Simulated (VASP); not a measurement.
## Ga3HN3: single point with PBE

The system is Ga3HN3, a slab with vacuum.

```xyz
7
Lattice="3.2165 0.0000 0.0000 0.0000 3.2165 0.0000 0.0000 0.0000 21.2198" Properties=species:S:1:pos:R:3 pbc="T T T"
N     0.0000    1.6083    4.0000
N     1.6083    0.0000    6.2744
N     0.0000    1.6083    8.5515
Ga    1.6083    1.6083    5.1372
Ga    0.0000    0.0000    7.3653
Ga    1.6083    1.6083    9.7198
H     2.4124    2.8144   10.6493
```

| Quantity | Value |
| --- | --- |
| Program | VASP 6.6.1 |
| Task | single point |
| Functional | PBE |
| Potentials or basis | VASP PAW PBE potentials, release 64 (N, Ga_d, H) |
| Cutoff | 520 eV |
| k mesh | 8 × 8 × 1 |
| Occupations | gaussian, width 0.05 eV |
| Spin | collinear spin |
| Starting moments | [0.0, 0.0, 0.0, 0.0, 0.0, 0.0, 1.0] μB |
| Dipole correction | yes |
| Further INCAR settings | ALGO = Normal; EDIFF = 1e-06; NBANDS = 40 |

- Largest force: 2.407 eV/Å
- Net moment: -0.11 μB per cell
- Site moments: N -0.07, -0.03, +0.00; Ga -0.01, +0.00, +0.01; H +0.00 μB
- Valence electrons inside the program's atomic spheres: N 3.46, 3.72, 3.69; Ga 11.80, 11.81, 11.62; H 0.49

Forces in eV/Å, atoms in the order of the input:
```
N    0.010 -0.029  1.580
N    0.046 -0.040  0.951
N    0.419 -0.374  0.491
Ga   0.009  0.021 -2.406
Ga   0.109  0.100 -0.236
Ga   0.699  0.267 -0.406
H   -1.292  0.054  0.027
```

Levels at points of the mesh, in eV from the Fermi level:
Spin up:
```tsv
k point	band 23	band 24	band 25	band 26	band 27	band 28	band 29	band 30	band 31	band 32
(0.00, 0.00, 0.00)	-2.72	-2.02	-1.83	-0.41	-0.07	0.64	1.31	3.00	3.53	4.21
(0.50, 0.00, 0.00)	-3.38	-2.26	-1.92	-1.63	-0.35	0.63	0.89	4.43	4.93	5.46
(0.00, 0.50, 0.00)	-3.03	-2.36	-1.88	-0.95	-0.61	-0.11	0.23	4.10	4.71	5.16
(0.50, 0.50, 0.00)	-4.27	-3.84	-3.32	-2.61	-0.71	-0.51	-0.09	1.88	3.63	5.14
```
Spin down:
| k point | band 24 | band 25 | band 26 | band 27 | band 28 | band 29 | band 30 | band 31 |
| --- | --- | --- | --- | --- | --- | --- | --- | --- |
| (0.00, 0.00, 0.00) | -2.04 | -1.86 | -0.69 | -0.12 | 0.90 | 1.25 | 2.92 | 3.54 |
| (0.50, 0.00, 0.00) | -2.26 | -1.95 | -1.70 | -0.80 | 0.63 | 1.18 | 4.42 | 4.92 |
| (0.00, 0.50, 0.00) | -2.35 | -1.90 | -0.89 | -0.56 | -0.16 | -0.13 | 4.10 | 4.71 |
| (0.50, 0.50, 0.00) | -3.85 | -3.32 | -2.65 | -0.96 | -0.44 | -0.06 | 1.89 | 3.59 |

It took 41 min on 1 thread of Oxide Virtual Turin-like Processor (shared host), peak memory 0.61 GiB.
